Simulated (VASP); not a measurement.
# Mn (Im-3m) in VASP: further runs

The runs below take Mn through single point, with r2SCAN.

All numbers are computed with VASP 6.6.1; they aren't measurements. Logs are shortened: lines on timing, memory, paths and dates and some standing lists are left out, and cuts for length are marked.

## (1) The cell of the first run

Symmetry: Im-3m, No. 229, cubic system. The conventional cell has a = 2.790 Å, b = 2.790 Å, c = 2.790 Å, α = 90.00°, β = 90.00°, γ = 90.00°. Within 3.2 Å of Mn (site symmetry m-3m) lie 14 Mn at 2.42 to 2.79 Å.

This isn't the form of Mn at room conditions, which is a 58-atom cubic cell.

## (2) Single point, r2SCAN

The input, POSCAR:

```
Mn
1.0
   -1.3948927939      1.3948927939      1.3948927939
    1.3948927939     -1.3948927939      1.3948927939
    1.3948927939      1.3948927939     -1.3948927939
Mn
1
Direct
    0.0000000000      0.0000000000      0.0000000000
```

The input, INCAR.step1:

```
  PREC = Accurate
  ENCUT = 520
  ISMEAR = 0
  SIGMA = 0.05
  LREAL = False
  LASPH = True
  NELM = 100
  NBANDS = 12
  GGA = PE
  ALGO = Normal
  EDIFF = 1E-4
  LWAVE = True
  LCHARG = False
```

The input, INCAR.step2:

```
  PREC = Accurate
  ENCUT = 520
  EDIFF = 1E-6
  ISMEAR = 0
  SIGMA = 0.05
  LREAL = False
  LASPH = True
  NELM = 100
  ALGO = Normal
  ISIF = 2
  LWAVE = False
  LCHARG = True
  METAGGA = R2SCAN
  LMIXTAU = True
  LELF = True
  LVHAR = True
  NBANDS = 12
  ISTART = 1
```

The input, KPOINTS:

```
Automatic mesh
0
Gamma
  20 20 20
```

Potentials or basis: VASP PAW PBE potentials, release 64 (Mn_pv).

Started as:

```bash
$ cat potpaw_PBE.64/Mn_pv/POTCAR > POTCAR
$ cp INCAR.step1 INCAR
$ mpirun -np 1 vasp_std > vasp.out
$ cp INCAR.step2 INCAR
$ mpirun -np 1 vasp_std > vasp.out
```

OUTCAR:

```text
PREC = Accurate
   ENCUT = 520
   EDIFF = 1E-6
   ISMEAR = 0
   LREAL = False
   LASPH = True
   NELM = 100
   ISIF = 2
   METAGGA = R2SCAN
   ISTART = 1

 ion  position               nearest neighbor table
   1  0.000  0.000  0.000-

  LATTYP: Found a body centered cubic cell.
 ALAT       =     2.7897855878

  Lattice vectors:

 A1 = (  -1.3948927939,   1.3948927939,   1.3948927939)
 A2 = (   1.3948927939,  -1.3948927939,   1.3948927939)
 A3 = (   1.3948927939,   1.3948927939,  -1.3948927939)

Analysis of symmetry for initial positions (statically):
=====================================================================
 Subroutine PRICEL returns:
 Original cell was already a primitive cell.

 Routine SETGRP: Setting up the symmetry group for a
 body centered cubic supercell.

 Subroutine GETGRP returns: Found 48 space group operations
 (whereof 48 operations were pure point group operations)
 out of a pool of 48 trial point group operations.

The static configuration has the point symmetry O_h .

Analysis of symmetry for dynamics (positions and initial velocities):
=====================================================================
 Subroutine PRICEL returns:
 Original cell was already a primitive cell.

 Routine SETGRP: Setting up the symmetry group for a
 body centered cubic supercell.

 Subroutine GETGRP returns: Found 48 space group operations
 (whereof 48 operations were pure point group operations)
 out of a pool of 48 trial point group operations.

The dynamic configuration has the point symmetry O_h .

 Subroutine INISYM returns: Found 48 space group operations
 (whereof 48 operations are pure point group operations),
 and found     1 'primitive' translations

----------------------------------------------------------------------------------------

                                     Primitive cell

  volume of cell :      10.8563

  direct lattice vectors                    reciprocal lattice vectors
    -1.394892794  1.394892794  1.394892794     0.000000000  0.358450486  0.358450486
     1.394892794 -1.394892794  1.394892794     0.358450486  0.000000000  0.358450486
     1.394892794  1.394892794 -1.394892794     0.358450486  0.358450486  0.000000000

  length of vectors
     2.416025190  2.416025190  2.416025190     0.506925539  0.506925539  0.506925539

  position of ions in fractional coordinates (direct lattice)
     0.000000000  0.000000000  0.000000000

  ion indices of the primitive-cell ions
   primitive index   ion index
[... 74 lines left out ...]
   LREAL  =      F    real-space projection
[... 7 lines left out ...]
   TEBEG  =    0.0;   TEEND  =   0.0 temperature during run
   PSTRESS=    0.0 pullay stress
   NELECT =      13.0000    total number of electrons
   NUPDOWN=      -1.0000    fix difference up-down
   EMIN   =  10.00;   EMAX   =-10.00  energy-range for DOS
   EFERMI =   0.00;   METHOD = LEGACY
   ISMEAR =     0;   SIGMA  =   0.05  broadening in eV -4-tet -1-fermi 0-gaus
   EFERMI_NEDOS =   21; number of points for ismear=-14 and -15
   IALGO  =     38    algorithm
   IMIX   =      4    mixing-type and parameters
     AMIX     =   0.40;   BMIX     =  1.00
     AMIX_MAG =   1.60;   BMIX_MAG =  1.00
  volume/ion in A,a.u.               =      10.86        73.26
  Fermi-wavevector in a.u.,A,eV,Ry     =   1.738448  3.285191 41.119563  3.022203
  Thomas-Fermi vector in A             =   2.811479
   LORBIT       =      0    0 simple, 1 ext, 2 COOP (PROOUT), +10 PAW based schemes
   METAGGA = R2SCAN    functional components
   LHFCALC =     F    Hartree Fock is set to
   AEXX    =    0.0000 exact exchange contribution
   IVDW    =     0    specifies the selected vdW correction
   LEPSILON=     F    determine dielectric tensor
   LRPA    =     F    only Hartree local field effects (RPA)
 non-spin polarized calculation
 Gauss-broadening in eV      SIGMA  =   0.05
  energy-cutoff  :      520.00
  volume of cell :       10.86
 maximum number of plane-waves:       321
 NGX is ok and might be reduce to    18

 number of electron      13.0000006 magnetization

 Free energy of the ion-electron system (eV)
  ---------------------------------------------------
  ext. energy  EPLUGINS =         0.00000000
  ---------------------------------------------------
  free energy    TOTEN  =       -14.21704914 eV

  energy without entropy =      -14.21481801  energy(sigma->0) =      -14.21593358

 E-fermi :  10.6494     XC(G=0): -15.3402

 val. band max:       10.6443484264   @ k =  -0.2500   0.3000   0.2000
 cond. band min:      10.6501758845   @ k =  -0.4000   0.4000   0.1000
 fundamental gap:      0.0058274581
 Fermi energy:        10.6493980542

 k-point     1 :       0.0000    0.0000    0.0000
  band No.  band energies     occupation
      1     -39.2275      2.00000
      2     -39.2274      2.00000
      3     -39.2274      2.00000
      4       1.4467      2.00000
      5       8.8701      2.00000
      6       8.8703      2.00000
      7       8.8703      2.00000
      8      11.1132      0.00000
      9      11.1132      0.00000
     10      35.0662      0.00000
     11      35.0664      0.00000
     12      35.0664      0.00000
[... 331 lines left out ...]
 k-point    24 :       0.2500    0.1000    0.0000
  band No.  band energies     occupation
      1     -39.7457      2.00000
      2     -39.3963      2.00000
      3     -39.2557      2.00000
      4       4.9516      2.00000
      5       7.8696      2.00000
      6       8.4072      2.00000
      7      10.6793      0.39758
      8      11.2842      0.00000
      9      11.5253      0.00000
     10      26.0020      0.00000
     11      29.9275      0.00000
     12      34.5253      0.00000

 [... further k-points ...]

------------------------ aborting loop because EDIFF is reached ----------------------------------------

  FORCE on cell =-STRESS in cart. coord.  units (eV):
  Direction    XX          YY          ZZ          XY          YZ          ZX
  --------------------------------------------------------------------------------------
  -------------------------------------------------------------------------------------
  Total       -0.6439858     -0.6439858     -0.6439858     -0.0000000     -0.0000000      0.0000000
  in kB      -95.0395555    -95.0395555    -95.0395555     -0.0000000     -0.0000000      0.0000000
  external PRESSURE =     -95.0395555 kB  Pullay stress =       0.0000000 kB

 VOLUME and BASIS-vectors are now :
 -----------------------------------------------------------------------------
  energy-cutoff  :      520.00
  volume of cell :       10.86
      direct lattice vectors                 reciprocal lattice vectors
    -1.394892794  1.394892794  1.394892794     0.000000000  0.358450486  0.358450486
     1.394892794 -1.394892794  1.394892794     0.358450486  0.000000000  0.358450486
     1.394892794  1.394892794 -1.394892794     0.358450486  0.358450486  0.000000000

 POSITION                                       TOTAL-FORCE (eV/Angst)
 -----------------------------------------------------------------------------------
      0.00000      0.00000      0.00000         0.000000     -0.000000     -0.000000
 -----------------------------------------------------------------------------------
    total drift:                                0.000000      0.000000      0.000000

  FREE ENERGIE OF THE ION-ELECTRON SYSTEM (eV)
  ---------------------------------------------------
  free  energy   TOTEN  =       -14.2170491404 eV

  energy  without entropy=      -14.2148180104  energy(sigma->0) =      -14.21593358
```

OUTCAR.step1:

```text
PREC = Accurate
   ENCUT = 520
   ISMEAR = 0
   LREAL = False
   LASPH = True
   NELM = 100
[... 575 lines left out ...]

 POSITION                                       TOTAL-FORCE (eV/Angst)
 -----------------------------------------------------------------------------------
      0.00000      0.00000      0.00000         0.000000      0.000000     -0.000000
 -----------------------------------------------------------------------------------
    total drift:                                0.000000      0.000000      0.000000

  FREE ENERGIE OF THE ION-ELECTRON SYSTEM (eV)
  ---------------------------------------------------
  free  energy   TOTEN  =        -8.8398301197 eV

  energy  without entropy=       -8.8369644753  energy(sigma->0) =       -8.83839730
```

OSZICAR.step1:

```text
N       E                     dE             d eps       ncg     rms          rms(c)
DAV:   1     0.792710945451E+02    0.79271E+02   -0.78425E+03  6252   0.140E+03
DAV:   2    -0.911672586568E+01   -0.88388E+02   -0.84865E+02  6276   0.317E+02
DAV:   3    -0.105201557213E+02   -0.14034E+01   -0.13972E+01  6652   0.466E+01
DAV:   4    -0.105287271665E+02   -0.85714E-02   -0.85711E-02  6664   0.354E+00
DAV:   5    -0.105288354699E+02   -0.10830E-03   -0.10830E-03  6632   0.396E-01    0.133E+01
DAV:   6    -0.889543263008E+01    0.16334E+01   -0.45947E+00  6276   0.426E+01    0.184E+00
DAV:   7    -0.885121131920E+01    0.44221E-01   -0.15682E-01  6400   0.731E+00    0.919E-01
DAV:   8    -0.884029326615E+01    0.10918E-01   -0.48207E-03  6712   0.116E+00    0.233E-01
DAV:   9    -0.883983647579E+01    0.45679E-03   -0.15584E-03  6292   0.737E-01    0.291E-02
DAV:  10    -0.883983011968E+01    0.63561E-05   -0.14840E-05  3268   0.528E-02
   1 F= -.88398301E+01 E0= -.88383973E+01  d E =-.286564E-02
```

It took 41 s on 1 thread of Intel Xeon 6975P-C (Granite Rapids), shared host; peak memory 0.14 GiB.

Results:

| Item | Value |
| --- | --- |
| Free energy | -14.2170 eV |
| Pressure | -9.5 GPa |
| Band gap on the k mesh | zero (an odd number of electrons rules out a gap without spin polarisation) |

Caveat: the cell stands under tension; the PAW data sets were made with another functional, which shifts forces and pressure a little; the run has no spin polarisation. Spin polarisation is off, so any magnetic state and its effect on volume and gap are missing.

## (3) Single point, r2SCAN, collinear spin, ferromagnetic start (10.86 Å³/atom)

POSCAR is that of step 2.

The input, INCAR.step1:

```
ALGO     = Normal         # electronic algorithm
EDIFF    = 1E-4           # SCF threshold, eV
ENCUT    = 520            # plane-wave cutoff, eV
GGA      = PE             # functional
ISMEAR   = 0              # smearing method
ISPIN    = 2              # spin polarisation
LASPH    = True           # aspherical terms in the spheres
LCHARG   = False          # write CHGCAR
LMAXMIX  = 4              # l up to which the mixer works
LREAL    = False          # projectors in reciprocal space
LWAVE    = True           # write WAVECAR
MAGMOM   = 1.22           # initial moments
NBANDS   = 16             # bands
NELM     = 150            # most SCF steps
PREC     = Accurate       # precision mode
SIGMA    = 0.05           # smearing width, eV
```

The input, INCAR.step2:

```
ALGO     = Normal         # electronic algorithm
EDIFF    = 1E-6           # SCF threshold, eV
ENCUT    = 520            # plane-wave cutoff, eV
ISIF     = 2              # what is computed and relaxed
ISMEAR   = 0              # smearing method
ISPIN    = 2              # spin polarisation
ISTART   = 1            
LASPH    = True           # aspherical terms in the spheres
LCHARG   = True           # write CHGCAR
LELF     = True           # ELF
LMAXMIX  = 4              # l up to which the mixer works
LMIXTAU  = True         
LORBIT   = 11             # projections on sites
LREAL    = False          # projectors in reciprocal space
LVHAR    = True         
LWAVE    = False          # write WAVECAR
MAGMOM   = 1.22           # initial moments
METAGGA  = R2SCAN         # meta-GGA
NBANDS   = 16             # bands
NELM     = 150            # most SCF steps
PREC     = Accurate       # precision mode
SIGMA    = 0.05           # smearing width, eV
```

The input, KPOINTS:

```
k-points
0
Gamma
  20 20 20
```

Potentials or basis: VASP PAW PBE potentials, release 64 (Mn_pv).

Started as:

```bash
$ cat potpaw_PBE.64/Mn_pv/POTCAR > POTCAR
$ cp INCAR.step1 INCAR
$ mpirun -np 1 vasp_std > vasp.out
$ cp INCAR.step2 INCAR
$ mpirun -np 1 vasp_std > vasp.out
```

Run time: 2.1 min. Hardware: 1 thread of Intel Xeon 6975P-C (Granite Rapids), shared host; peak memory 0.18 GiB.

The run converged. Its results:

* Free energy: -14.3119 eV
* Pressure: -1.5 GPa
* Net moment: 1.08 μB per cell
* Site moments: Mn +1.11 μB
* Valence electrons inside the program's atomic spheres: Mn 11.98

Levels at points of the mesh, in eV from the Fermi level:
Spin up:
```
           k point  band 4  band 5  band 6  band 7  band 8  band 9  band 10  band 11
(0.00, 0.00, 0.00)   -8.71   -1.88   -1.88   -1.88   -0.16   -0.16    24.80    24.80
(0.50, 0.00, 0.00)   -5.17   -3.31   -0.10    0.13    0.89    1.62     9.43    18.79
(0.50, 0.50, 0.50)   -5.13   -5.13    1.26    1.26    1.26   11.14    11.14    11.14
```
Spin down:
```
           k point  band 2  band 3  band 4  band 5  band 6  band 7  band 8  band 9  band 10  band 11
(0.00, 0.00, 0.00)  -48.50  -48.50   -9.00   -0.68   -0.68   -0.68    1.97    1.97    24.70    24.70
(0.50, 0.00, 0.00)  -48.75  -48.50   -4.48   -2.29    0.66    1.77    2.30    3.02    10.36    18.91
(0.50, 0.50, 0.50)  -49.06  -49.06   -3.93   -3.93    2.64    2.64    2.64   11.25    11.25    11.25
```

Caveat: the PAW data sets were made with another functional, which shifts forces and pressure a little.

## (4) Single point, r2SCAN, collinear spin, ferromagnetic start

POSCAR is that of step 3.

The input, INCAR.step1:

```
SYSTEM = Mn
ALGO = Normal ; EDIFF = 1E-4
ENCUT = 520 ; GGA = PE
ISMEAR = 0 ; ISPIN = 2
LASPH = .True. ; LCHARG = .False.
LMAXMIX = 4 ; LREAL = .False.
LWAVE = .True. ; MAGMOM = 0.5
NBANDS = 16 ; NELM = 150
PREC = Accurate ; SIGMA = 0.05
```

The input, INCAR.step2:

```
SYSTEM = Mn
ALGO = Normal ; EDIFF = 1E-6
ENCUT = 520 ; ISIF = 2
ISMEAR = 0 ; ISPIN = 2
ISTART = 1 ; LASPH = .True.
LCHARG = .True. ; LELF = .True.
LMAXMIX = 4 ; LMIXTAU = .True.
LORBIT = 11 ; LREAL = .False.
LVHAR = .True. ; LWAVE = .False.
MAGMOM = 0.5 ; METAGGA = R2SCAN
NBANDS = 16 ; NELM = 150
PREC = Accurate ; SIGMA = 0.05
```

The input, KPOINTS:

```
k-points
0
Gamma
  20 20 20
  0 0 0
```

Started as:

```bash
$ cat potpaw_PBE.64/Mn_pv/POTCAR > POTCAR
$ cp INCAR.step1 INCAR
$ mpirun -np 1 vasp_std > vasp.out
$ cp INCAR.step2 INCAR
$ mpirun -np 1 vasp_std > vasp.out
```

Wall time 4.3 min (1 thread of Intel Xeon 6975P-C (Granite Rapids), shared host); peak memory 0.18 GiB.

It converged, with:

```
Free energy                                           : -14.2171 eV
Pressure                                              : -9.5 GPa
Net moment                                            : 0.00 μB per cell
Valence electrons inside the program's atomic spheres : Mn 11.97
```

Levels at points of the mesh, in eV from the Fermi level:
Spin up:
```tsv
k point	band 3	band 4	band 5	band 6	band 7	band 8	band 9	band 10
(0.00, 0.00, 0.00)	-49.88	-9.20	-1.78	-1.78	-1.78	0.46	0.46	24.42
(0.50, 0.00, 0.00)	-49.88	-5.22	-3.27	0.37	0.42	0.77	1.78	9.44
(0.50, 0.50, 0.50)	-50.41	-4.90	-4.90	1.42	1.42	1.42	10.84	10.84
```
Spin down:
| k point | band 3 | band 4 | band 5 | band 6 | band 7 | band 8 | band 9 | band 10 |
| --- | --- | --- | --- | --- | --- | --- | --- | --- |
| (0.00, 0.00, 0.00) | -49.88 | -9.20 | -1.78 | -1.78 | -1.78 | 0.46 | 0.46 | 24.42 |
| (0.50, 0.00, 0.00) | -49.88 | -5.22 | -3.27 | 0.37 | 0.42 | 0.77 | 1.78 | 9.44 |
| (0.50, 0.50, 0.50) | -50.41 | -4.90 | -4.90 | 1.42 | 1.42 | 1.42 | 10.84 | 10.84 |

Caveat: the cell stands under tension; the PAW data sets were made with another functional, which shifts forces and pressure a little.

## (5) Single point, r2SCAN, collinear spin, antiferromagnetic start

This run uses another cell than the first one: it holds 2 atoms, not 1.

The input, POSCAR:

```
Mn
1.0
    0.0000000000      2.7897855878      0.0000000000
    2.7897855878      0.0000000000      0.0000000000
    2.7897855878      2.7897855878     -2.7897855878
Mn
2
Direct
    0.0000000000      0.0000000000      0.0000000000
    0.0000000000      0.0000000000      0.5000000000
```

The input, INCAR.step1:

```
PREC = Accurate
ENCUT = 520
ISMEAR = 0
SIGMA = 0.05
LREAL = False
LASPH = True
NELM = 150
ISPIN = 2
MAGMOM = 3.5 -3.5
LMAXMIX = 4
NBANDS = 24
GGA = PE
ALGO = Normal
EDIFF = 1E-4
LWAVE = True
LCHARG = False
```

The input, INCAR.step2:

```
PREC = Accurate
ENCUT = 520
EDIFF = 1E-6
ISMEAR = 0
SIGMA = 0.05
LREAL = False
LASPH = True
NELM = 150
ALGO = Normal
ISIF = 2
LWAVE = False
LCHARG = False
ISPIN = 2
MAGMOM = 3.5 -3.5
LORBIT = 11
LMAXMIX = 4
METAGGA = R2SCAN
LMIXTAU = True
NBANDS = 24
ISTART = 1
```

The input, KPOINTS:

```
Automatic mesh
0
Gamma
  20 20 10
```

Started as:

```bash
$ cat potpaw_PBE.64/Mn_pv/POTCAR > POTCAR
$ cp INCAR.step1 INCAR
$ mpirun -np 1 vasp_std > vasp.out
$ cp INCAR.step2 INCAR
$ mpirun -np 1 vasp_std > vasp.out
```

Run time: 14 min. Hardware: 1 thread of Intel Xeon 6975P-C (Granite Rapids), shared host; peak memory 0.26 GiB.

Results (log left out):

| Quantity | Value |
| --- | --- |
| Free energy | -28.4337 eV |
| Pressure | -9.5 GPa |
| Band gap on the k mesh | zero (filled and empty bands overlap) |
| Net moment | 0.00 μB per cell |
| Valence electrons inside the program's atomic spheres | Mn 11.97 |

Levels at points of the mesh, in eV from the Fermi level:
Spin up:
| k point | band 10 | band 11 | band 12 | band 13 | band 14 | band 15 |
| --- | --- | --- | --- | --- | --- | --- |
| (0.00, 0.00, 0.00) | -1.78 | -1.78 | -1.78 | 0.46 | 0.46 | 1.42 |
| (0.50, 0.00, 0.00) | -3.27 | 0.37 | 0.37 | 0.42 | 0.42 | 0.77 |
| (0.00, 0.00, 0.50) | -2.37 | -1.28 | -1.28 | -1.28 | -1.28 | -0.25 |
| (0.50, 0.50, 0.50) | -3.20 | -3.20 | -3.20 | 0.82 | 0.82 | 0.83 |
Spin down:
```tsv
k point	band 9	band 10	band 11	band 12	band 13	band 14	band 15	band 16
(0.00, 0.00, 0.00)	-4.90	-1.78	-1.78	-1.78	0.46	0.46	1.42	1.42
(0.50, 0.00, 0.00)	-3.27	-3.27	0.37	0.37	0.42	0.42	0.77	0.77
(0.00, 0.00, 0.50)	-2.37	-2.37	-1.28	-1.28	-1.28	-1.28	-0.25	-0.24
(0.50, 0.50, 0.50)	-3.20	-3.20	-3.20	-3.20	0.82	0.82	0.83	0.83
```

Caveat: the cell stands under tension; the PAW data sets were made with another functional, which shifts forces and pressure a little.
